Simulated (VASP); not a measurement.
# N (P2_13) in VASP: notebook

N is run at these levels: LDA; tasks: single point.

Everything below comes from runs of VASP 6.6.1. Logs are shortened: lines on timing, memory, paths and dates and some standing lists are left out, and cuts for length are marked.

**1. The cell of the first run**

It takes space group P2_13 (No. 198, cubic). Conventional cell: a = 5.751 Å, b = 5.751 Å, c = 5.751 Å, α = 90.00°, β = 90.00°, γ = 90.00°. Within 5.1 Å of N (site symmetry 3) lie 12 N at 3.89 to 4.27 Å.

**2. Single point, LDA**

Contents of INCAR:

```
SYSTEM = N
  ALGO = Normal
  EDIFF = 1E-6
  ENCUT = 600
  GGA = CA
  GGA_COMPAT = .FALSE.
  ISIF = 2
  ISMEAR = -1
  LASPH = .TRUE.
  LCHARG = .TRUE.
  LELF = .TRUE.
  LREAL = .FALSE.
  LVHAR = .TRUE.
  LWAVE = .FALSE.
  NBANDS = 18
  NELM = 120
  PREC = Accurate
  SIGMA = 0.05
```

Contents of KPOINTS:

```
k-points
0
G
  4 4 4
  0 0 0
```

Contents of POSCAR:

```
N
1.0
    5.7510685213      0.0000000000      0.0000000000
    0.0000000000      5.7510685213      0.0000000000
    0.0000000000      0.0000000000      5.7510685213
N
4
Direct
    0.4767903600      0.9767903600      0.5232096400
    0.9767903600      0.5232096400      0.4767903600
    0.0232096400      0.0232096400      0.0232096400
    0.5232096400      0.4767903600      0.9767903600
```

Potentials or basis: VASP PAW LDA potentials, release 64 (N).

Command:

```bash
> cat potpaw_LDA.64/N/POTCAR > POTCAR
> mpirun -np 1 vasp_std > vasp.out
```

OUTCAR:

```text
SYSTEM = N
   EDIFF = 1E-6
   ENCUT = 600
   GGA = CA
   ISIF = 2
   ISMEAR = -1
   LASPH = .TRUE.
   LREAL = .FALSE.
   NELM = 120
   PREC = Accurate

 ion  position               nearest neighbor table
   1  0.477  0.977  0.523-
   2  0.977  0.523  0.477-
   3  0.023  0.023  0.023-
   4  0.523  0.477  0.977-

  LATTYP: Found a simple cubic cell.
 ALAT       =     5.7510685213

  Lattice vectors:

 A1 = (   5.7510685213,   0.0000000000,   0.0000000000)
 A2 = (   0.0000000000,   5.7510685213,   0.0000000000)
 A3 = (   0.0000000000,   0.0000000000,   5.7510685213)

Analysis of symmetry for initial positions (statically):
=====================================================================
 Subroutine PRICEL returns:
 Original cell was already a primitive cell.

 Routine SETGRP: Setting up the symmetry group for a
 simple cubic supercell.

 Subroutine GETGRP returns: Found 12 space group operations
 (whereof  3 operations were pure point group operations)
 out of a pool of 48 trial point group operations.

The static configuration has the point symmetry C_3 .
 The point group associated with its full space group is T   .

Analysis of symmetry for dynamics (positions and initial velocities):
=====================================================================
 Subroutine PRICEL returns:
 Original cell was already a primitive cell.

 Routine SETGRP: Setting up the symmetry group for a
 simple cubic supercell.

 Subroutine GETGRP returns: Found 12 space group operations
 (whereof  3 operations were pure point group operations)
 out of a pool of 48 trial point group operations.

The dynamic configuration has the point symmetry C_3 .
 The point group associated with its full space group is T   .

 Subroutine INISYM returns: Found 12 space group operations
 (whereof  3 operations are pure point group operations),
 and found     1 'primitive' translations

----------------------------------------------------------------------------------------

                                     Primitive cell

  volume of cell :     190.2154

  direct lattice vectors                    reciprocal lattice vectors
     5.751068521  0.000000000  0.000000000     0.173880731  0.000000000  0.000000000
     0.000000000  5.751068521  0.000000000     0.000000000  0.173880731  0.000000000
     0.000000000  0.000000000  5.751068521     0.000000000  0.000000000  0.173880731

  length of vectors
     5.751068521  5.751068521  5.751068521     0.173880731  0.173880731  0.173880731

  position of ions in fractional coordinates (direct lattice)
     0.476790360  0.976790360  0.523209640
     0.976790360  0.523209640  0.476790360
     0.023209640  0.023209640  0.023209640
     0.523209640  0.476790360  0.976790360

  ion indices of the primitive-cell ions
   primitive index   ion index
                 1           1
                 2           2
                 3           3
                 4           4

----------------------------------------------------------------------------------------

 KPOINTS: k-points

Automatic generation of k-mesh.
 Grid dimensions read from file:
 generate k-points for:    4    4    4

 Generating k-lattice:

  Cartesian coordinates                     Fractional coordinates (reciprocal lattice)
     0.043470183  0.000000000  0.000000000     0.250000000  0.000000000  0.000000000
     0.000000000  0.043470183  0.000000000     0.000000000  0.250000000  0.000000000
     0.000000000  0.000000000  0.043470183     0.000000000  0.000000000  0.250000000

  Length of vectors
     0.043470183  0.043470183  0.043470183

  Shift w.r.t. Gamma in fractional coordinates (k-lattice)
     0.000000000  0.000000000  0.000000000

 Subroutine IBZKPT returns following result:
 ===========================================

 Found     11 irreducible k-points:

 Following reciprocal coordinates:
            Coordinates               Weight
  0.000000  0.000000  0.000000      1.000000
  0.250000  0.000000  0.000000      6.000000
  0.500000  0.000000  0.000000      3.000000
  0.250000  0.250000  0.000000     12.000000
  0.500000  0.250000  0.000000      6.000000
 -0.250000  0.500000  0.000000      6.000000
  0.500000  0.500000  0.000000      3.000000
  0.250000  0.250000  0.250000      8.000000
  0.500000  0.250000  0.250000     12.000000
  0.500000  0.500000  0.250000      6.000000
  0.500000  0.500000  0.500000      1.000000
   k-points           NKPTS =     11   k-points in BZ     NKDIM =     11   number of bands    NBANDS=     18
   number of dos      NEDOS =    301   number of ions     NIONS =      4
   total plane-waves  NPLWV = 110592
   dimension x,y,z NGX =    48 NGY =   48 NGZ =   48
   dimension x,y,z NGXF=    96 NGYF=   96 NGZF=   96
   ions per type =               4
   NGX,Y,Z   is equivalent  to a cutoff of  13.88, 13.88, 13.88 a.u.
   NGXF,Y,Z  is equivalent  to a cutoff of  27.75, 27.75, 27.75 a.u.
 SYSTEM =  N
   PREC   = accura    normal or accurate (medium, high low for compatibility)
   ISTART =      0    job   : 0-new  1-cont  2-samecut
   ICHARG =      2    charge: 1-file 2-atom 10-const
   ISPIN  =      1    spin polarized calculation?
   LNONCOLLINEAR =      F non collinear calculations
   LSORBIT =      F    spin-orbit coupling
   LASPH  =      T    aspherical Exc in radial PAW
   ENCUT  =  600.0 eV  44.10 Ry    6.64 a.u.  11.49 11.49 11.49*2*pi/ulx,y,z
   NELM   =    120;   NELMIN=  2; NELMDL= -5     # of ELM steps
   EDIFF  = 0.1E-05   stopping-criterion for ELM
   LREAL  =      F    real-space projection
   EDIFFG = 0.1E-04   stopping-criterion for IOM
   NSW    =      0    number of steps for IOM
   IBRION =     -1    ionic relax: 0-MD 1-quasi-New 2-CG
   NFREE  =      0    steps in history (QN), initial steepest desc. (CG)
   ISIF   =      2    stress and relaxation
   ISYM   =      2    0-nonsym 1-usesym 2-fastsym
   POTIM  = 0.5000    time-step for ionic-motion
   TEBEG  =    0.0;   TEEND  =   0.0 temperature during run
   PSTRESS=    0.0 pullay stress
   NELECT =      20.0000    total number of electrons
   NUPDOWN=      -1.0000    fix difference up-down
   EMIN   =  10.00;   EMAX   =-10.00  energy-range for DOS
   EFERMI =   0.00;   METHOD = LEGACY
   ISMEAR =    -1;   SIGMA  =   0.05  broadening in eV -4-tet -1-fermi 0-gaus
   EFERMI_NEDOS =   21; number of points for ismear=-14 and -15
   IALGO  =     38    algorithm
   IMIX   =      4    mixing-type and parameters
     AMIX     =   0.40;   BMIX     =  1.00
     AMIX_MAG =   1.60;   BMIX_MAG =  1.00
  volume/ion in A,a.u.               =      47.55       320.91
  Fermi-wavevector in a.u.,A,eV,Ry     =   0.772686  1.460165  8.123269  0.597043
  Thomas-Fermi vector in A             =   1.874370
   LORBIT       =      0    0 simple, 1 ext, 2 COOP (PROOUT), +10 PAW based schemes
   GGA     = CA    functional components
   LHFCALC =     F    Hartree Fock is set to
   AEXX    =    0.0000 exact exchange contribution
   IVDW    =     0    specifies the selected vdW correction
   LEPSILON=     F    determine dielectric tensor
   LRPA    =     F    only Hartree local field effects (RPA)
 non-spin polarized calculation
  energy-cutoff  :      600.00
  volume of cell :      190.22
 maximum number of plane-waves:      6382
 NGX is ok and might be reduce to    48

 number of electron      20.0000000 magnetization

 Free energy of the ion-electron system (eV)
  ---------------------------------------------------
  ext. energy  EPLUGINS =         0.00000000
  ---------------------------------------------------
  free energy    TOTEN  =        -2.54471655 eV

  energy without entropy =       -2.26676699  energy(sigma->0) =       -2.40574177

 E-fermi :  -5.7923     XC(G=0):  -5.3743

 val. band max:       -5.8103281737   @ k =   0.2500   0.2500   0.2500
 cond. band min:      -5.7859571919   @ k =   0.0000   0.0000   0.0000
 fundamental gap:      0.0243709818
 Fermi energy:        -5.7922871257

 k-point     1 :       0.0000    0.0000    0.0000
  band No.  band energies     occupation
      1     -17.1545      2.00000
      2     -16.9792      2.00000
      3     -16.9792      2.00000
      4     -16.9792      2.00000
      5      -6.2083      1.99951
      6      -6.2083      1.99951
[... 10 lines left out ...]
     17       0.3428      0.00000
     18       3.9558      0.00000

 k-point     2 :       0.2500    0.0000    0.0000
  band No.  band energies     occupation
      1     -17.1301      2.00000
      2     -17.0104      2.00000
      3     -16.9778      2.00000
      4     -16.9735      2.00000
      5      -6.1595      1.99871
      6      -6.1578      1.99866
[... 10 lines left out ...]
     17       0.7229      0.00000
     18       2.9521      0.00000

 k-point     3 :       0.5000    0.0000    0.0000
  band No.  band energies     occupation
      1     -17.0708      2.00000
      2     -17.0708      2.00000
      3     -16.9748      2.00000
      4     -16.9748      2.00000
      5      -6.0360      1.98483
      6      -6.0360      1.98483
[... 10 lines left out ...]
     17       1.6984      0.00000
     18       1.6984      0.00000

 k-point     4 :       0.2500    0.2500    0.0000
  band No.  band energies     occupation
      1     -17.1091      2.00000
      2     -17.0149      2.00000
      3     -16.9903      2.00000
      4     -16.9766      2.00000
      5      -6.1409      1.99813
      6      -6.1087      1.99644
[... 10 lines left out ...]
     17       1.0729      0.00000
     18       3.1455      0.00000

 k-point     5 :       0.5000    0.2500    0.0000
  band No.  band energies     occupation
      1     -17.0588      2.00000
      2     -17.0588      2.00000
      3     -16.9862      2.00000
      4     -16.9862      2.00000
      5      -6.0876      1.99457
      6      -6.0876      1.99457
[... 10 lines left out ...]
     17       1.9949      0.00000
     18       1.9949      0.00000

 k-point     6 :      -0.2500    0.5000    0.0000
  band No.  band energies     occupation
      1     -17.0588      2.00000
      2     -17.0588      2.00000
      3     -16.9862      2.00000
      4     -16.9862      2.00000
      5      -6.0877      1.99458
      6      -6.0877      1.99458
[... 10 lines left out ...]
     17       1.9940      0.00000
     18       1.9940      0.00000

 k-point     7 :       0.5000    0.5000    0.0000
  band No.  band energies     occupation
      1     -17.0403      2.00000
      2     -17.0403      2.00000
      3     -17.0041      2.00000
      4     -17.0041      2.00000
      5      -6.1169      1.99698
      6      -6.1169      1.99698
[... 10 lines left out ...]
     17       2.7555      0.00000
     18       2.7560      0.00000

 k-point     8 :       0.2500    0.2500    0.2500
  band No.  band energies     occupation
      1     -17.0913      2.00000
      2     -17.0161      2.00000
      3     -16.9977      2.00000
      4     -16.9845      2.00000
      5      -6.1657      1.99886
      6      -6.1612      1.99875
[... 10 lines left out ...]
     17       1.3959      0.00000
     18       3.3266      0.00000

 k-point     9 :       0.5000    0.2500    0.2500
  band No.  band energies     occupation
      1     -17.0493      2.00000
      2     -17.0493      2.00000
      3     -16.9949      2.00000
      4     -16.9949      2.00000
      5      -6.1905      1.99931
      6      -6.1905      1.99931
[... 10 lines left out ...]
     17       2.2675      0.00000
     18       2.2675      0.00000

 k-point    10 :       0.5000    0.5000    0.2500
  band No.  band energies     occupation
      1     -17.0344      2.00000
      2     -17.0344      2.00000
      3     -17.0088      2.00000
      4     -17.0088      2.00000
      5      -6.2347      1.99971
      6      -6.2347      1.99971
[... 10 lines left out ...]
     17       2.9726      0.00000
     18       2.9997      0.00000

 k-point    11 :       0.5000    0.5000    0.5000
  band No.  band energies     occupation
      1     -17.0211      2.00000
      2     -17.0211      2.00000
      3     -17.0211      2.00000
      4     -17.0211      2.00000
      5      -6.2898      1.99990
      6      -6.2898      1.99990
[... 10 lines left out ...]
     17       3.5522      0.00000
     18       3.5522      0.00000

------------------------ aborting loop because EDIFF is reached ----------------------------------------

  FORCE on cell =-STRESS in cart. coord.  units (eV):
  Direction    XX          YY          ZZ          XY          YZ          ZX
  --------------------------------------------------------------------------------------
  -------------------------------------------------------------------------------------
  Total       -4.4487650     -4.4487650     -4.4487650      0.0000000      0.0000000      0.0000000
  in kB      -37.4717889    -37.4717889    -37.4717889      0.0000000      0.0000000      0.0000000
  external PRESSURE =     -37.4717889 kB  Pullay stress =       0.0000000 kB

 VOLUME and BASIS-vectors are now :
 -----------------------------------------------------------------------------
  energy-cutoff  :      600.00
  volume of cell :      190.22
      direct lattice vectors                 reciprocal lattice vectors
     5.751068521  0.000000000  0.000000000     0.173880731  0.000000000  0.000000000
     0.000000000  5.751068521  0.000000000     0.000000000  0.173880731  0.000000000
     0.000000000  0.000000000  5.751068521     0.000000000  0.000000000  0.173880731

 POSITION                                       TOTAL-FORCE (eV/Angst)
 -----------------------------------------------------------------------------------
      2.74205      5.61759      3.00901        -0.164991     -0.164991      0.164991
      5.61759      3.00901      2.74205        -0.164991      0.164991     -0.164991
      0.13348      0.13348      0.13348         0.164991      0.164991      0.164991
      3.00901      2.74205      5.61759         0.164991     -0.164991     -0.164991
 -----------------------------------------------------------------------------------
    total drift:                                0.000000      0.000000      0.000000

  FREE ENERGIE OF THE ION-ELECTRON SYSTEM (eV)
  ---------------------------------------------------
  free  energy   TOTEN  =        -2.5447165475 eV

  energy  without entropy=       -2.2667669885  energy(sigma->0) =       -2.40574177
```

It took 35 s on 1 thread of Intel Xeon 8481C, shared host; peak memory 0.24 GiB.

What came out:

```yaml
Free_energy: -2.5447 eV
Pressure: -3.7 GPa
Largest_force: 0.286 eV/Å
Band_gap_on_the_k_mesh: zero (bands 10 and 11 overlap by 0.15 eV)
```

Forces in eV/Å, atoms in the order of the input:
```
N   -0.165 -0.165  0.165
N   -0.165  0.165 -0.165
N    0.165  0.165  0.165
N    0.165 -0.165 -0.165
```

Levels at points of the mesh, in eV from the Fermi level:
| k point | band 6 | band 7 | band 8 | band 9 | band 10 | band 11 | band 12 | band 13 | band 14 | band 15 |
| --- | --- | --- | --- | --- | --- | --- | --- | --- | --- | --- |
| (0.00, 0.00, 0.00) | -0.42 | -0.42 | 0.01 | 0.01 | 0.01 | 0.03 | 0.03 | 0.05 | 0.25 | 0.25 |
| (0.50, 0.00, 0.00) | -0.24 | -0.21 | -0.21 | -0.14 | -0.14 | 0.03 | 0.03 | 0.14 | 0.14 | 0.15 |
| (0.50, 0.50, 0.00) | -0.32 | -0.28 | -0.28 | -0.10 | -0.10 | 0.02 | 0.02 | 0.17 | 0.17 | 0.21 |
| (0.50, 0.50, 0.50) | -0.50 | -0.50 | -0.50 | 0.17 | 0.17 | 0.17 | 0.17 | 0.18 | 0.18 | 0.18 |

Caveat: the cell stands under tension; the nearest neighbours stand farther apart than a usual bond.

**3. Single point, LDA**

This run uses another cell than the first one, of 40.51 Å³/atom.

Contents of INCAR:

```
PREC = Accurate
ENCUT = 600
EDIFF = 1E-6
ISMEAR = -1
SIGMA = 0.05
LREAL = False
LASPH = True
NELM = 120
ALGO = Normal
ISIF = 2
LWAVE = False
LCHARG = True
GGA = CA
LELF = True
LVHAR = True
NBANDS = 18
GGA_COMPAT = False
```

Contents of KPOINTS:

```
regular mesh
0
Gamma
  4 4 4
```

Contents of POSCAR:

```
N
1.0
    5.4517579555      0.0000000000      0.0000000000
    0.0000000000      5.4517579555      0.0000000000
    0.0000000000      0.0000000000      5.4517579555
N
4
Direct
    0.4767903600      0.9767903600      0.5232096400
    0.9767903600      0.5232096400      0.4767903600
    0.0232096400      0.0232096400      0.0232096400
    0.5232096400      0.4767903600      0.9767903600
```

Potentials or basis: VASP PAW LDA potentials, release 64 (N).

Command:

```bash
> cat potpaw_LDA.64/N/POTCAR > POTCAR
> mpirun -np 1 vasp_std > vasp.out
```

It took 50 s on 1 thread of Intel Xeon 8481C, shared host; peak memory 0.23 GiB.

The run converged. Its results:

```yaml
Free_energy: -3.3498 eV
Pressure: -5.7 GPa
Largest_force: 0.387 eV/Å
Band_gap_on_the_k_mesh: zero (bands 10 and 11 overlap by 0.21 eV)
```

Forces in eV/Å, atoms in the order of the input:
```
N   -0.224 -0.224  0.224
N   -0.224  0.224 -0.224
N    0.224  0.224  0.224
N    0.224 -0.224 -0.224
```

Levels at points of the mesh, in eV from the Fermi level:
```tsv
k point	band 6	band 7	band 8	band 9	band 10	band 11	band 12	band 13	band 14	band 15
(0.00, 0.00, 0.00)	-0.57	-0.57	0.00	0.00	0.00	0.03	0.03	0.06	0.32	0.32
(0.50, 0.00, 0.00)	-0.34	-0.30	-0.30	-0.19	-0.19	0.02	0.02	0.18	0.18	0.19
(0.50, 0.50, 0.00)	-0.45	-0.39	-0.39	-0.14	-0.14	0.01	0.01	0.22	0.22	0.27
(0.50, 0.50, 0.50)	-0.69	-0.69	-0.69	0.22	0.22	0.22	0.22	0.23	0.23	0.23
```

Caveat: the cell stands under tension; the nearest neighbours stand farther apart than a usual bond.

**4. Single point, LDA**

This run uses another cell than the first one, of 45.21 Å³/atom.

Contents of INCAR:

```
  ALGO = Normal
  EDIFF = 1E-6
  ENCUT = 600
  GGA_COMPAT = False
  ISIF = 2
  ISMEAR = -1
  LASPH = True
  LCHARG = True
  LELF = True
  LREAL = False
  LVHAR = True
  LWAVE = False
  NBANDS = 18
  NELM = 120
  PREC = Accurate
  SIGMA = 0.05
```

Contents of KPOINTS:

```
k-points
0
Gamma
  4 4 4
```

Contents of POSCAR:

```
N
1.0
    5.6547981964      0.0000000000      0.0000000000
    0.0000000000      5.6547981964      0.0000000000
    0.0000000000      0.0000000000      5.6547981964
N
4
Direct
    0.4767903600      0.9767903600      0.5232096400
    0.9767903600      0.5232096400      0.4767903600
    0.0232096400      0.0232096400      0.0232096400
    0.5232096400      0.4767903600      0.9767903600
```

Command:

```bash
> cat potpaw_LDA.64/N/POTCAR > POTCAR
> mpirun -np 1 vasp_std > vasp.out
```

Wall time 42 s (1 thread of Intel Xeon (Emerald Rapids), shared host); peak memory 0.24 GiB.

It converged, with:

```yaml
Free_energy: -2.7770 eV
Pressure: -4.3 GPa
Largest_force: 0.316 eV/Å
Band_gap_on_the_k_mesh: zero (bands 10 and 11 overlap by 0.17 eV)
```

Forces on the atoms (eV/Å):
```
N   -0.182 -0.182  0.182
N   -0.182  0.182 -0.182
N    0.182  0.182  0.182
N    0.182 -0.182 -0.182
```

Levels at points of the mesh, in eV from the Fermi level:
| k point | band 6 | band 7 | band 8 | band 9 | band 10 | band 11 | band 12 | band 13 | band 14 | band 15 |
| --- | --- | --- | --- | --- | --- | --- | --- | --- | --- | --- |
| (0.00, 0.00, 0.00) | -0.46 | -0.46 | 0.00 | 0.00 | 0.00 | 0.03 | 0.03 | 0.05 | 0.27 | 0.27 |
| (0.50, 0.00, 0.00) | -0.27 | -0.24 | -0.24 | -0.15 | -0.15 | 0.02 | 0.02 | 0.15 | 0.15 | 0.16 |
| (0.50, 0.50, 0.00) | -0.36 | -0.31 | -0.31 | -0.11 | -0.11 | 0.01 | 0.01 | 0.18 | 0.18 | 0.22 |
| (0.50, 0.50, 0.50) | -0.55 | -0.55 | -0.55 | 0.18 | 0.18 | 0.18 | 0.18 | 0.19 | 0.19 | 0.19 |

Caveat: the cell stands under tension; the nearest neighbours stand farther apart than a usual bond.

**5. The runs side by side**

| cell | gap on the mesh (eV) | pressure (GPa) | largest force (eV/Å) |
| --- | --- | --- | --- |
| a = 5.751 Å, 4 atoms | none | -3.7 | 0.29 |
| a = 5.452 Å, 4 atoms | none | -5.7 | 0.39 |
| a = 5.655 Å, 4 atoms | none | -4.3 | 0.32 |

Alike in all rows: task single point; level LDA; potentials or basis VASP PAW LDA potentials, release 64 (N); no spin polarisation; k mesh 4 × 4 × 4; cutoff (eV) 600; smearing fermi-dirac 0.05 eV.

Caveats: the cell stands under tension; the nearest neighbours stand farther apart than a usual bond.

Total energies depend on the potentials used, so only differences within one code and one set of settings carry meaning.

The gap in the log of VASP goes by the Fermi energy; the results here count the filled bands.